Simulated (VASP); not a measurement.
# TaN (P-6m2) in VASP: a series of runs, part 2 of 2

VASP 6.6.1. Earlier steps stand in the parts before.

## (3) Density of states, PBEsol+U

File POSCAR:

```
TaN
1.0
    2.9380000000      0.0000000000      0.0000000000
   -1.4690000000      2.5443826363      0.0000000000
    0.0000000000      0.0000000000      2.8830000000
Ta N
1 1
Direct
    0.0000000000      0.0000000000      0.5000000000
    0.6666666667      0.3333333333      0.0000000000
```

File INCAR.step1:

```
ALGO = Normal
EDIFF = 1E-6
ENCUT = 520
GGA = PS
ISIF = 2
ISMEAR = -1
LASPH = True
LCHARG = True
LDAU = True
LDAUJ = 0 0
LDAUL = 2 -1
LDAUPRINT = 1
LDAUTYPE = 2
LDAUU = 6 0
LMAXMIX = 4
LREAL = False
LWAVE = False
NBANDS = 15
NELM = 150
PREC = Accurate
SIGMA = 0.05
```

File KPOINTS.step1:

```
k-points
0
Gamma
  10 10 9
```

File INCAR.step2:

```
ALGO = Normal
EDIFF = 1E-6
ENCUT = 520
GGA = PS
ICHARG = 11
ISIF = 2
ISMEAR = -5
LASPH = True
LCHARG = False
LDAU = True
LDAUJ = 0 0
LDAUL = 2 -1
LDAUPRINT = 1
LDAUTYPE = 2
LDAUU = 6 0
LMAXMIX = 4
LORBIT = 11
LREAL = False
LWAVE = False
NBANDS = 15
NEDOS = 1001
NELM = 150
PREC = Accurate
SIGMA = 0.05
```

File KPOINTS.step2:

```
k-points
0
Gamma
  15 15 14
```

Potentials or basis: VASP PAW PBE potentials, release 64 (Ta_pv, N).

The run is started by

```bash
cat potpaw_PBE.64/Ta_pv/POTCAR potpaw_PBE.64/N/POTCAR > POTCAR
cp INCAR.step1 INCAR
cp KPOINTS.step1 KPOINTS
mpirun -np 1 vasp_std > vasp.out
cp INCAR.step2 INCAR
cp KPOINTS.step2 KPOINTS
mpirun -np 1 vasp_std > vasp.out
```

OUTCAR:

```text
EDIFF = 1E-6
   ENCUT = 520
   GGA = PS
   ICHARG = 11
   ISIF = 2
   ISMEAR = -5
   LASPH = True
   LORBIT = 11
   LREAL = False
   NELM = 150
   PREC = Accurate

 ion  position               nearest neighbor table
   1  0.000  0.000  0.500-   2 2.23   2 2.23   2 2.23   2 2.23   2 2.23   2 2.23
   2  0.667  0.333  0.000-   1 2.23   1 2.23   1 2.23   1 2.23   1 2.23   1 2.23

  LATTYP: Found a hexagonal cell.
 ALAT       =     2.9380000000
 C/A-ratio  =     0.9812797822

  Lattice vectors:

 A1 = (   2.9380000000,   0.0000000000,   0.0000000000)
 A2 = (  -1.4690000000,   2.5443826363,   0.0000000000)
 A3 = (   0.0000000000,   0.0000000000,   2.8830000000)

Analysis of symmetry for initial positions (statically):
=====================================================================
 Subroutine PRICEL returns:
 Original cell was already a primitive cell.

 Routine SETGRP: Setting up the symmetry group for a
 hexagonal supercell.

 Subroutine GETGRP returns: Found 12 space group operations
 (whereof 12 operations were pure point group operations)
 out of a pool of 24 trial point group operations.

The static configuration has the point symmetry D_3h.

Analysis of symmetry for dynamics (positions and initial velocities):
=====================================================================
 Subroutine PRICEL returns:
 Original cell was already a primitive cell.

 Routine SETGRP: Setting up the symmetry group for a
 hexagonal supercell.

 Subroutine GETGRP returns: Found 12 space group operations
 (whereof 12 operations were pure point group operations)
 out of a pool of 24 trial point group operations.

The dynamic configuration has the point symmetry D_3h.

 Subroutine INISYM returns: Found 12 space group operations
 (whereof 12 operations are pure point group operations),
 and found     1 'primitive' translations

----------------------------------------------------------------------------------------

                                     Primitive cell
[... 166 lines left out ...]
  o =  0.3038  v =  0.0000  0.0000  0.0000  0.0000  0.0000  0.0000  0.0000 -1.0000  0.0000  0.0000      0.0000  0.0000  0.0000  0.0000  0.0000  0.0000  0.0000  0.0000  0.0000  0.0000

 number of electron      16.0000001 magnetization

 Free energy of the ion-electron system (eV)
  ---------------------------------------------------
  ext. energy  EPLUGINS =         0.00000000
  ---------------------------------------------------
  free energy    TOTEN  =       -18.43097247 eV

  energy without entropy =      -18.43097247  energy(sigma->0) =      -18.43097247

 E-fermi :   9.0191     XC(G=0): -13.5217

 val. band max:        9.2161068320   @ k =   0.0000   0.0000   0.3571
 cond. band min:       9.0067084716   @ k =   0.0000   0.0000   0.4286
 fundamental gap:     -0.2093983605
 Fermi energy:         9.0190665908

 k-point     1 :       0.0000    0.0000    0.0000
  band No.  band energies     occupation
      1     -27.2008      2.00000
      2     -26.9515      2.00000
      3     -26.9515      2.00000
      4      -9.3434      2.00000
      5       4.1862      2.00000
      6       4.1862      2.00000
      7       4.4773      2.00000
      8       5.5452      2.00000
      9      10.4800      0.00000
     10      12.4444      0.00000
     11      12.4444      0.00000
     12      13.5933      0.00000
     13      13.5933      0.00000
     14      20.6881      0.00000
[... 401 lines left out ...]
      2     -27.4013      2.00000
      3     -27.0522      2.00000
      4      -6.6638      2.00000
      5       0.5121      2.00000
      6       3.3644      2.00000
      7       3.7033      2.00000
      8       7.5636      2.00000
      9      10.9183      0.00000
     10      11.3108      0.00000
     11      12.2762      0.00000
     12      16.2648      0.00000
     13      19.4349      0.00000
     14      20.2874      0.00000
     15      20.7945      0.00000

 [... further k-points ...]
[... 5 lines left out ...]
  --------------------------------------------------------------------------------------
  -------------------------------------------------------------------------------------
  Total        2.0531451      2.0531451      2.3298136      0.0000000     -0.0000000      0.0000000
  in kB      152.6340257    152.6340257    173.2020015      0.0000000     -0.0000000      0.0000000
  external PRESSURE =     159.4900177 kB  Pullay stress =       0.0000000 kB

 VOLUME and BASIS-vectors are now :
 -----------------------------------------------------------------------------
  energy-cutoff  :      520.00
  volume of cell :       21.55
      direct lattice vectors                 reciprocal lattice vectors
     2.938000000  0.000000000  0.000000000     0.340367597  0.196511324  0.000000000
    -1.469000000  2.544382636  0.000000000     0.000000000  0.393022648  0.000000000
     0.000000000  0.000000000  2.883000000     0.000000000  0.000000000  0.346860909

 POSITION                                       TOTAL-FORCE (eV/Angst)
 -----------------------------------------------------------------------------------
      0.00000      0.00000      1.44150        -0.000000      0.000000      0.000000
      1.46900      0.84813      0.00000         0.000000      0.000000      0.000000
 -----------------------------------------------------------------------------------
    total drift:                               -0.000265      0.000153      0.000000

  FREE ENERGIE OF THE ION-ELECTRON SYSTEM (eV)
  ---------------------------------------------------
  free  energy   TOTEN  =       -18.4309724743 eV

  energy  without entropy=      -18.4309724743  energy(sigma->0) =      -18.43097247

 total charge

# of ion       s       p       d       tot
------------------------------------------
    1        0.325   6.293   2.224   8.842
    2        1.221   2.536   0.000   3.756
--------------------------------------------------
tot          1.546   8.828   2.224  12.598
```

OSZICAR.step1:

```text
N       E                     dE             d eps       ncg     rms          rms(c)
DAV:   1     0.968294539600E+02    0.96829E+02   -0.87927E+03  2108   0.112E+03
DAV:   2    -0.183240338737E+02   -0.11515E+03   -0.10908E+03  2499   0.305E+02
DAV:   3    -0.214255045098E+02   -0.31015E+01   -0.30887E+01  2520   0.482E+01
DAV:   4    -0.214384559772E+02   -0.12951E-01   -0.12948E-01  2639   0.339E+00
DAV:   5    -0.214385315913E+02   -0.75614E-04   -0.75609E-04  2513   0.241E-01    0.228E+01
DAV:   6    -0.185166403233E+02    0.29219E+01   -0.46163E+00  2723   0.251E+01    0.943E+00
DAV:   7    -0.184726927062E+02    0.43948E-01   -0.79760E-01  2289   0.613E+00    0.594E+00
DAV:   8    -0.184427239026E+02    0.29969E-01   -0.22516E-01  2506   0.385E+00    0.131E+00
DAV:   9    -0.184311990332E+02    0.11525E-01   -0.32230E-02  2331   0.145E+00    0.260E-01
DAV:  10    -0.184319177666E+02   -0.71873E-03   -0.30636E-03  2478   0.618E-01    0.106E-01
DAV:  11    -0.184316614463E+02    0.25632E-03   -0.37531E-04  2464   0.203E-01    0.192E-02
DAV:  12    -0.184316728848E+02   -0.11439E-04   -0.57414E-05  2205   0.622E-02    0.168E-02
DAV:  13    -0.184316709250E+02    0.19599E-05   -0.39060E-06  2429   0.183E-02    0.551E-03
DAV:  14    -0.184316709948E+02   -0.69894E-07   -0.43221E-07  1050   0.573E-03
   1 F= -.18431671E+02 E0= -.18431537E+02  d E =-.268943E-03
```

It took 33 s on 1 thread of Intel Xeon 6975P-C (Granite Rapids), shared host; peak memory 0.19 GiB.

Results:

| Property | Result |
| --- | --- |
| Valence electrons inside the program's atomic spheres | Ta 8.84; N 3.76 |

Levels at points of the mesh, in eV from the Fermi level:
| k point | band 4 | band 5 | band 6 | band 7 | band 8 | band 9 | band 10 | band 11 | band 12 | band 13 |
| --- | --- | --- | --- | --- | --- | --- | --- | --- | --- | --- |
| (0.00, 0.00, 0.00) | -18.36 | -4.83 | -4.83 | -4.54 | -3.47 | 1.46 | 3.43 | 3.43 | 4.57 | 4.57 |
| (0.00, 0.00, 0.50) | -15.63 | -10.11 | -3.95 | -3.95 | -0.07 | -0.07 | 2.08 | 3.45 | 3.45 | 7.36 |

Eigenvalues of the final occupation matrices:
```csv
site,spin,trace,eigenvalues
site 1 d,1,1.14,0.17 0.17 0.25 0.25 0.30
site 1 d,2,1.14,0.17 0.17 0.25 0.25 0.30
```

Caveat: the PAW data sets were made with another functional, which shifts forces and pressure a little; spin-orbit coupling is left out, which moves the levels of the heavy elements; U without spin polarisation on a metal has little footing; tetrahedron occupations give inexact forces and stress in metals.

## (4) Density of states, LDA (volume scaled by 0.92)

File POSCAR:

```
TaN
1.0
    2.8574659700      0.0000000000      0.0000000000
   -1.4287329850      2.4746381205      0.0000000000
    0.0000000000      0.0000000000      2.8039735900
Ta N
1 1
Direct
    0.0000000000      0.0000000000      0.5000000000
    0.6666666667      0.3333333333      0.0000000000
```

File INCAR.step1:

```
SYSTEM = TaN
ALGO = Normal
EDIFF = 1E-7
ENCUT = 520
GGA = CA
ISIF = 2
ISMEAR = 0
LASPH = .True.
LCHARG = .True.
LMAXMIX = 4
LREAL = .False.
LWAVE = .False.
NBANDS = 15
NELM = 60
PREC = Accurate
SIGMA = 0.05
```

File KPOINTS.step1:

```
k-points
0
Gamma
  11 11 9
  0 0 0
```

File INCAR.step2:

```
SYSTEM = TaN
ALGO = Normal
EDIFF = 1E-7
ENCUT = 520
GGA = CA
ICHARG = 11
ISIF = 2
ISMEAR = -5
LASPH = .True.
LCHARG = .False.
LMAXMIX = 4
LORBIT = 10
LREAL = .False.
LWAVE = .False.
NBANDS = 15
NEDOS = 2001
NELM = 60
PREC = Accurate
SIGMA = 0.05
```

File KPOINTS.step2:

```
k-points
0
Gamma
  17 17 14
  0 0 0
```

Potentials or basis: VASP PAW LDA potentials, release 64 (Ta_pv, N).

The run is started by

```bash
cat potpaw_LDA.64/Ta_pv/POTCAR potpaw_LDA.64/N/POTCAR > POTCAR
cp INCAR.step1 INCAR
cp KPOINTS.step1 KPOINTS
mpirun -np 1 vasp_std > vasp.out
cp INCAR.step2 INCAR
cp KPOINTS.step2 KPOINTS
mpirun -np 1 vasp_std > vasp.out
```

Run time: 97 s. Hardware: 1 thread of Intel Xeon 8259CL, shared host; peak memory 0.2 GiB.

It converged, with:

| Property | Result |
| --- | --- |
| Valence electrons inside the program's atomic spheres | Ta 9.24; N 3.77 |

Levels at points of the mesh, in eV from the Fermi level:
```tsv
k point	band 6	band 7	band 8	band 9	band 10	band 11
(0.00, 0.00, 0.00)	-4.87	-4.55	-2.90	3.07	4.04	4.04
(0.00, 0.00, 0.50)	-3.98	-3.98	-0.09	-0.09	2.75	3.58
```

Caveat: spin-orbit coupling is left out, which moves the levels of the heavy elements; tetrahedron occupations give inexact forces and stress in metals.

## (5) Elastic constants, PBEsol

File INCAR:

```
SYSTEM = TaN
PREC = Accurate
ENCUT = 600
EDIFF = 1E-8
ISMEAR = -1
SIGMA = 0.05
LREAL = .FALSE.
LASPH = .TRUE.
NELM = 80
ALGO = Normal
ISIF = 3
LWAVE = .FALSE.
LCHARG = .FALSE.
GGA = PS
NBANDS = 15
IBRION = 6
NFREE = 2
POTIM = 0.015
NSW = 1
```

File KPOINTS:

```
regular mesh
0
G
  8 8 7
  0 0 0
```

File POSCAR:

```
TaN
1.0
    2.9380000000      0.0000000000      0.0000000000
   -1.4690000000      2.5443826363      0.0000000000
    0.0000000000      0.0000000000      2.8830000000
Ta N
1 1
Direct
    0.0000000000      0.0000000000      0.5000000000
    0.6666666667      0.3333333333      0.0000000000
```

Potentials or basis: VASP PAW PBE potentials, release 64 (Ta_pv, N).

The run is started by

```bash
cat potpaw_PBE.64/Ta_pv/POTCAR potpaw_PBE.64/N/POTCAR > POTCAR
mpirun -np 1 vasp_std > vasp.out
```

Wall time 2.5 min (1 thread of Intel Xeon 6975P-C (Granite Rapids), shared host); peak memory 0.23 GiB.

It converged, with:

* Voigt bulk modulus: 347 GPa
* Highest phonon frequency at Γ, LO-TO splitting left out: 538 cm⁻¹

Phonon frequencies in cm⁻¹ (negative: imaginary):
```csv
q point,frequencies
"(0.000, 0.000, 0.000)",0 0 0 525 525 538
```

Elastic tensor in Voigt notation (GPa, in the Cartesian axes of the cell as first typed):
```
671 179 148   0   0   0
179 671 148   0   0   0
148 148 826   0   0   0
  0   0   0 244   0   0
  0   0   0   0 244   0
  0   0   0   0   0 246
```

Clamped-ion elastic tensor (GPa):
```
673 178 148   0   0   0
178 673 148   0   0   0
148 148 826   0   0   0
  0   0   0 244   0   0
  0   0   0   0 244   0
  0   0   0   0   0 247
```

Pressure term: the pressures along x, y and z are −4.0, −4.0 and −4.6 GPa, from the first "in kB" line of OUTCAR. That line isn't among those quoted here. VASP's IBRION = 6 tables leave the pressure out of the nine constants of the upper-left block (C11, C12, …, C33). This is a convention, and it matters only for a stressed cell: the moduli and the test of stability need the slopes of stress against strain, which include it. So each of those nine had the mean of the pressures along its two axes added, and the others, such as C44, are unchanged. For a stress that isn't hydrostatic this is approximate, and the constants may still be off by about 0.57 GPa. That makes C11 671 GPa in place of 675, and the Voigt bulk modulus 347 GPa in place of 351.

Caveat: the cell is under stress, which shifts elastic constants; the PAW data sets were made with another functional, which shifts forces and pressure a little; spin-orbit coupling is left out, which moves the levels of the heavy elements.
